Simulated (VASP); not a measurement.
Set up this calculation in VASP 6.6.1, as the native input.

| Property | Result |
| --- | --- |
| Task | single point |
| Functional | PBE |
| Potentials or basis | VASP PAW PBE potentials, release 64 (Al, Co) |
| Cutoff | 520 eV |
| k mesh | 24 × 24 × 24 |
| Occupations | gaussian, width 0.15 eV |
| Spin | no spin polarisation |
| Dipole correction | no |
| Further INCAR settings | ALGO = Fast; EDIFF = 1e-07; NBANDS = 13 |

The structure of AlCo lies in POSCAR:

```
AlCo
1.0
    2.6837429181      0.0000000000      0.0000000000
    0.0000000000      2.6837429181      0.0000000000
    0.0000000000      0.0000000000      3.2204915017
Al Co
1 1
Direct
    0.0000000000      0.0000000000      0.0000000000
    0.5000000000      0.5000000000      0.5000000000
```

This cell differs from its parent crystal: ratio of the length along z to the lengths across it x 1.2, volume and fractional coordinates fixed.

These files were run (other wordings do the same):

INCAR

```
SYSTEM = AlCo
PREC     = Accurate       ! precision mode
ENCUT    = 520            ! plane-wave cutoff, eV
EDIFF    = 1E-7           ! SCF threshold, eV
ISMEAR   = 0              ! smearing method
SIGMA    = 0.15           ! smearing width, eV
LREAL    = .FALSE.        ! projectors in reciprocal space
LASPH    = .TRUE.         ! aspherical terms in the spheres
NELM     = 100            ! most SCF steps
ALGO     = Fast           ! electronic algorithm
ISIF     = 2              ! what is computed and relaxed
LWAVE    = .FALSE.        ! write WAVECAR
LCHARG   = .FALSE.        ! write CHGCAR
GGA      = PE             ! functional
NBANDS   = 13             ! bands
```

KPOINTS

```
Automatic mesh
0
G
  24 24 24
  0 0 0
```

Potentials or basis: VASP PAW PBE potentials, release 64 (Al, Co).

Command:

```bash
$ cat potpaw_PBE.64/Al/POTCAR potpaw_PBE.64/Co/POTCAR > POTCAR
$ mpirun -np 1 vasp_std > vasp.out
```

Results of the run:

- Pressure: 2.8 GPa
- Band gap on the k mesh: zero (bands 6 and 7 overlap by 2.90 eV)

Caveat: the stress differs along the axes, from -8 to 8 GPa; the run has no spin polarisation.

Wall time 4.2 min on 1 thread of Intel(R) Xeon(R) Platinum 8559C (Emerald Rapids), on a shared host, peak memory 0.46 GiB.
